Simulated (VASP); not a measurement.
# Fe (Im-3m) in VASP: a series of runs, part 2 of 2

VASP 6.6.1. The steps go on from the part before.

**4. Relaxation of cell and atoms, PBE**

This run uses another cell than the first one, of 11.73 Å³/atom.

Contents of INCAR:

```
  PREC = Accurate
  ENCUT = 600
  EDIFF = 1E-7
  ISMEAR = 0
  SIGMA = 0.1
  LREAL = F
  LASPH = T
  NELM = 120
  ALGO = Normal
  ISIF = 3
  LWAVE = F
  LCHARG = F
  GGA = PE
  IBRION = 2
  NSW = 100
  EDIFFG = -0.05
  GGA_COMPAT = F
  NELMIN = 4
```

Contents of KPOINTS:

```
Automatic mesh
0
Gamma
  10 10 10
```

Contents of POSCAR:

```
Fe
1.0
   -1.4315177500      1.4315177500      1.4315177500
    1.4315177500     -1.4315177500      1.4315177500
    1.4315177500      1.4315177500     -1.4315177500
Fe
1
Direct
    0.0000000000      0.0000000000      0.0000000000
```

Potentials or basis: VASP PAW PBE potentials, release 64 (Fe).

Started as:

```bash
> cat potpaw_PBE.64/Fe/POTCAR > POTCAR
> mpirun -np 1 vasp_std > vasp.out
```

OUTCAR:

```text
PREC = Accurate
   ENCUT = 600
   EDIFF = 1E-7
   ISMEAR = 0
   LREAL = F
   LASPH = T
   NELM = 120
   ISIF = 3
   GGA = PE
   IBRION = 2
   NSW = 100
   EDIFFG = -0.05
   NELMIN = 4

 ion  position               nearest neighbor table
   1  0.000  0.000  0.000-

  LATTYP: Found a body centered cubic cell.
 ALAT       =     2.8630355000

  Lattice vectors:

 A1 = (  -1.4315177500,   1.4315177500,   1.4315177500)
 A2 = (   1.4315177500,  -1.4315177500,   1.4315177500)
 A3 = (   1.4315177500,   1.4315177500,  -1.4315177500)

Analysis of symmetry for initial positions (statically):
=====================================================================
 Subroutine PRICEL returns:
 Original cell was already a primitive cell.

 Routine SETGRP: Setting up the symmetry group for a
 body centered cubic supercell.

 Subroutine GETGRP returns: Found 48 space group operations
 (whereof 48 operations were pure point group operations)
 out of a pool of 48 trial point group operations.

The static configuration has the point symmetry O_h .

Analysis of symmetry for dynamics (positions and initial velocities):
=====================================================================
 Subroutine PRICEL returns:
 Original cell was already a primitive cell.

 Routine SETGRP: Setting up the symmetry group for a
 body centered cubic supercell.

 Subroutine GETGRP returns: Found 48 space group operations
 (whereof 48 operations were pure point group operations)
 out of a pool of 48 trial point group operations.

The dynamic configuration has the point symmetry O_h .

 Subroutine INISYM returns: Found 48 space group operations
 (whereof 48 operations are pure point group operations),
 and found     1 'primitive' translations

----------------------------------------------------------------------------------------

                                     Primitive cell

  volume of cell :      11.7341

  direct lattice vectors                    reciprocal lattice vectors
    -1.431517750  1.431517750  1.431517750     0.000000000  0.349279637  0.349279637
     1.431517750 -1.431517750  1.431517750     0.349279637  0.000000000  0.349279637
     1.431517750  1.431517750 -1.431517750     0.349279637  0.349279637  0.000000000

  length of vectors
     2.479461475  2.479461475  2.479461475     0.493956000  0.493956000  0.493956000

  position of ions in fractional coordinates (direct lattice)
     0.000000000  0.000000000  0.000000000

  ion indices of the primitive-cell ions
   primitive index   ion index
                 1           1

----------------------------------------------------------------------------------------

 KPOINTS: Automatic mesh

Automatic generation of k-mesh.
 Grid dimensions read from file:
 generate k-points for:   10   10   10

 Generating k-lattice:

  Cartesian coordinates                     Fractional coordinates (reciprocal lattice)
     0.000000000  0.034927964  0.034927964     0.100000000  0.000000000  0.000000000
     0.034927964  0.000000000  0.034927964     0.000000000  0.100000000  0.000000000
[... 44 lines left out ...]
   dimension x,y,z NGXF=    40 NGYF=   40 NGZF=   40
   ions per type =               1
   NGX,Y,Z   is equivalent  to a cutoff of  13.41, 13.41, 13.41 a.u.
   NGXF,Y,Z  is equivalent  to a cutoff of  26.82, 26.82, 26.82 a.u.
 SYSTEM =  unknown system
   PREC   = accura    normal or accurate (medium, high low for compatibility)
   ISTART =      0    job   : 0-new  1-cont  2-samecut
   ICHARG =      2    charge: 1-file 2-atom 10-const
   ISPIN  =      1    spin polarized calculation?
   LNONCOLLINEAR =      F non collinear calculations
   LSORBIT =      F    spin-orbit coupling
   LASPH  =      T    aspherical Exc in radial PAW
   ENCUT  =  600.0 eV  44.10 Ry    6.64 a.u.   4.95  4.95  4.95*2*pi/ulx,y,z
   NELM   =    120;   NELMIN=  4; NELMDL= -5     # of ELM steps
   EDIFF  = 0.1E-06   stopping-criterion for ELM
   LREAL  =      F    real-space projection
   EDIFFG = -.5E-01   stopping-criterion for IOM
   NSW    =    100    number of steps for IOM
   IBRION =      2    ionic relax: 0-MD 1-quasi-New 2-CG
   NFREE  =      1    steps in history (QN), initial steepest desc. (CG)
   ISIF   =      3    stress and relaxation
   ISYM   =      2    0-nonsym 1-usesym 2-fastsym
   POTIM  = 0.5000    time-step for ionic-motion
   TEBEG  =    0.0;   TEEND  =   0.0 temperature during run
   PSTRESS=    0.0 pullay stress
   NELECT =       8.0000    total number of electrons
   NUPDOWN=      -1.0000    fix difference up-down
   EMIN   =  10.00;   EMAX   =-10.00  energy-range for DOS
   EFERMI =   0.00;   METHOD = LEGACY
   ISMEAR =     0;   SIGMA  =   0.10  broadening in eV -4-tet -1-fermi 0-gaus
   EFERMI_NEDOS =   21; number of points for ismear=-14 and -15
   IALGO  =     38    algorithm
   IMIX   =      4    mixing-type and parameters
     AMIX     =   0.40;   BMIX     =  1.00
     AMIX_MAG =   1.60;   BMIX_MAG =  1.00
  volume/ion in A,a.u.               =      11.73        79.19
  Fermi-wavevector in a.u.,A,eV,Ry     =   1.440859  2.722828 28.246703  2.076074
  Thomas-Fermi vector in A             =   2.559556
   LORBIT       =      0    0 simple, 1 ext, 2 COOP (PROOUT), +10 PAW based schemes
   GGA     = PE    functional components
   LHFCALC =     F    Hartree Fock is set to
   AEXX    =    0.0000 exact exchange contribution
   IVDW    =     0    specifies the selected vdW correction
   LEPSILON=     F    determine dielectric tensor
   LRPA    =     F    only Hartree local field effects (RPA)
 conjugate gradient relaxation of ions
 non-spin polarized calculation
 Gauss-broadening in eV      SIGMA  =   0.10
  energy-cutoff  :      600.00
  volume of cell :       11.73
 maximum number of plane-waves:       402
   NGX =  9   NGY =  9   NGZ =  9

--------------------------------------- Ionic step        1  -------------------------------------------

 number of electron       7.9999998 magnetization

 Free energy of the ion-electron system (eV)
  ---------------------------------------------------
  ext. energy  EPLUGINS =         0.00000000
  ---------------------------------------------------
  free energy    TOTEN  =        -7.66832131 eV

  energy without entropy =       -7.64742642  energy(sigma->0) =       -7.65787386

------------------------ aborting loop because EDIFF is reached ----------------------------------------

  FORCE on cell =-STRESS in cart. coord.  units (eV):
  Direction    XX          YY          ZZ          XY          YZ          ZX
  --------------------------------------------------------------------------------------
  -------------------------------------------------------------------------------------
  Total       -1.7091747     -1.7091747     -1.7091747     -0.0000000      0.0000000     -0.0000000
  in kB     -233.3709706   -233.3709706   -233.3709706     -0.0000000      0.0000000     -0.0000000
  external PRESSURE =    -233.3709706 kB  Pullay stress =       0.0000000 kB
[... 92 lines left out ...]
--------------------------------------- Ionic step        4  -------------------------------------------

 number of electron       7.9999995 magnetization

 Free energy of the ion-electron system (eV)
  ---------------------------------------------------
  ext. energy  EPLUGINS =         0.00000000
  ---------------------------------------------------
  free energy    TOTEN  =        -7.77085973 eV

  energy without entropy =       -7.75308304  energy(sigma->0) =       -7.76197138

 E-fermi :   6.7302     XC(G=0): -13.6224

 val. band max:        6.7240374664   @ k =   0.3000   0.1000   0.1000
 cond. band min:       6.7350805722   @ k =   0.2000   0.2000   0.1000
 fundamental gap:      0.0110431058
 Fermi energy:         6.7301890404

 k-point     1 :       0.0000    0.0000    0.0000
  band No.  band energies     occupation
      1      -2.1549      2.00000
      2       4.9504      2.00000
      3       4.9504      2.00000
      4       4.9504      2.00000
      5       6.6913      1.41732
      6       6.6913      1.41730
      7      32.4108      0.00000
      8      32.4108      0.00000
[... 243 lines left out ...]
 k-point    24 :      -0.3000    0.3000    0.1000
  band No.  band energies     occupation
      1       1.3233      2.00000
      2       4.3400      2.00000
      3       4.6268      2.00000
      4       6.1190      2.00000
      5       6.8084      0.26877
      6       7.2445      0.00000
      7      21.6504      0.00000
      8      27.2916      0.00000

 [... further k-points ...]

------------------------ aborting loop because EDIFF is reached ----------------------------------------

  FORCE on cell =-STRESS in cart. coord.  units (eV):
  Direction    XX          YY          ZZ          XY          YZ          ZX
  --------------------------------------------------------------------------------------
  -------------------------------------------------------------------------------------
  Total       -0.0139373     -0.0139373     -0.0139373     -0.0000000      0.0000000     -0.0000000
  in kB       -2.1305298     -2.1305298     -2.1305298     -0.0000000      0.0000000     -0.0000000
  external PRESSURE =      -2.1305298 kB  Pullay stress =       0.0000000 kB
[... 16 lines left out ...]
  FREE ENERGIE OF THE ION-ELECTRON SYSTEM (eV)
  ---------------------------------------------------
  free  energy   TOTEN  =        -7.7708597289 eV

  energy  without entropy=       -7.7530830353  energy(sigma->0) =       -7.76197138

 reached required accuracy - stopping structural energy minimisation
```

OSZICAR:

```text
N       E                     dE             d eps       ncg     rms          rms(c)
DAV:   1     0.155469892717E+02    0.15547E+02   -0.48068E+03   760   0.141E+03
DAV:   2    -0.906523771200E+01   -0.24612E+02   -0.24327E+02   808   0.135E+02
DAV:   3    -0.920576448314E+01   -0.14053E+00   -0.14041E+00   968   0.149E+01
[... 33 lines left out ...]
DAV:   3    -0.777087180773E+01    0.62998E-04   -0.35742E-04   768   0.348E-01    0.243E-02
DAV:   4    -0.777086019515E+01    0.11613E-04   -0.17796E-05   864   0.419E-02    0.348E-03
DAV:   5    -0.777085999956E+01    0.19559E-06   -0.10495E-07   560   0.407E-03    0.181E-03
DAV:   6    -0.777085973874E+01    0.26082E-06   -0.10999E-08   376   0.171E-03    0.109E-04
DAV:   7    -0.777085972891E+01    0.98244E-08   -0.86189E-10   376   0.328E-04
   4 F= -.77708597E+01 E0= -.77619714E+01  d E =-.102538E+00
```

Run time: 16 s. Hardware: 1 thread of Intel Xeon 8481C, shared host; peak memory 0.13 GiB.

Results:

```
Free energy                           : -7.7709 eV
Relaxed volume                        : 10.48 Å³/atom
Relaxed cell                          : a = 2.388 Å, b = 2.388 Å, c = 2.388 Å, α = 109.47°, β = 109.47°, γ = 109.47°
Space group after relaxing (to 0.1 Å) : Im-3m (No. 229)
Energy gained by relaxing             : 102.5 meV/atom
Ionic steps                           : 4
Pressure after relaxing               : -0.2 GPa
Band gap on the k mesh                : zero (bands 4 and 5 overlap by 1.88 eV)
```

The path:
| step | energy change (eV) | largest force (eV/Å) | pressure (GPa) | volume (Å³) |
| --- | --- | --- | --- | --- |
| 1 | 0.0000 | 0.0000 | -23.34 | 11.73 |
| 2 | 0.1052 | 0.0000 | 54.18 | 9.06 |
| 3 | -0.1024 | 0.0000 | -1.02 | 10.51 |
| 4 | -0.1025 | 0.0000 | -0.21 | 10.48 |

Final structure:
```
Fe
1.0
    -1.37863    1.37863    1.37863
     1.37863   -1.37863    1.37863
     1.37863    1.37863   -1.37863
Fe
1
Cartesian
  1.3786 1.3786 1.3786
```

Caveat: the run has no spin polarisation. Spin polarisation is off, so any magnetic state and its effect on volume and gap are missing.

**5. Overview**

| task | cell | k mesh | gap on the mesh (eV) | pressure (GPa) | relaxed volume (Å³/atom) |
| --- | --- | --- | --- | --- | --- |
| single point | a = 2.389 Å, angles 109.5°, 1 atom | 10 × 10 × 10 | none | -0.6 | - |
| relaxation of cell and atoms | relaxed from a = 2.389 Å, angles 109.5°, 1 atom | 22 × 22 × 22 | none | 0.0 | 10.47 |
| relaxation of cell and atoms | relaxed from a = 2.479 Å, angles 109.5°, 1 atom | 10 × 10 × 10 | none | -0.2 | 10.48 |

Alike in all rows: level PBE; potentials or basis VASP PAW PBE potentials, release 64 (Fe); no spin polarisation; cutoff (eV) 600; smearing gaussian 0.1 eV.

Caveats: the run has no spin polarisation.

Absolute energies hang on the potentials; compare differences alone.
